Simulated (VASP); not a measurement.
The system is Cr.

```
Cr
1.0
    -1.44195    1.44195    1.44195
     1.44195   -1.44195    1.44195
     1.44195    1.44195   -1.44195
Cr
1
Direct
  0.00000 0.00000 0.00000
```

```yaml
Program: VASP 6.6.1
Task: relaxation of cell and atoms
Functional: PBE
Potentials_or_basis: VASP PAW PBE potentials, release 64 (Cr_pv)
Cutoff: 500 eV
k_mesh: 15 × 15 × 15
Occupations: fermi-dirac, width 0.1 eV
Spin: no spin polarisation
```

At the start: pressure -9.3 GPa; volume 11.99 Å³/atom.

Question: How do energy, volume and symmetry change on relaxing?

Answer: Over 4 steps the energy falls by 13.9 meV/atom and the volume is 11.53 Å³/atom (-3.8 %); space group Im-3m (No. 229, to 0.1 Å) before and after.

The path:
| step | energy change (eV) | largest force (eV/Å) | pressure (GPa) | volume (Å³) |
| --- | --- | --- | --- | --- |
| 1 | 0.0000 | 0.0000 | -9.35 | 11.99 |
| 2 | 0.0260 | 0.0000 | 18.94 | 10.82 |
| 3 | -0.0139 | 0.0000 | -0.20 | 11.54 |
| 4 | -0.0139 | 0.0000 | 0.02 | 11.53 |

Final structure:
```
CELL_PARAMETERS angstrom
-1.42324 1.42324 1.42324
1.42324 -1.42324 1.42324
1.42324 1.42324 -1.42324
ATOMIC_POSITIONS crystal
Cr 0.00000 0.00000 0.00000
```

Caveat: the run has no spin polarisation.

The PBE cell relaxation behind this took 40 s on one MPI rank of Intel Xeon 8481C. Command: `mpirun -np 1 vasp_std > vasp.out`. The host was shared with other jobs.
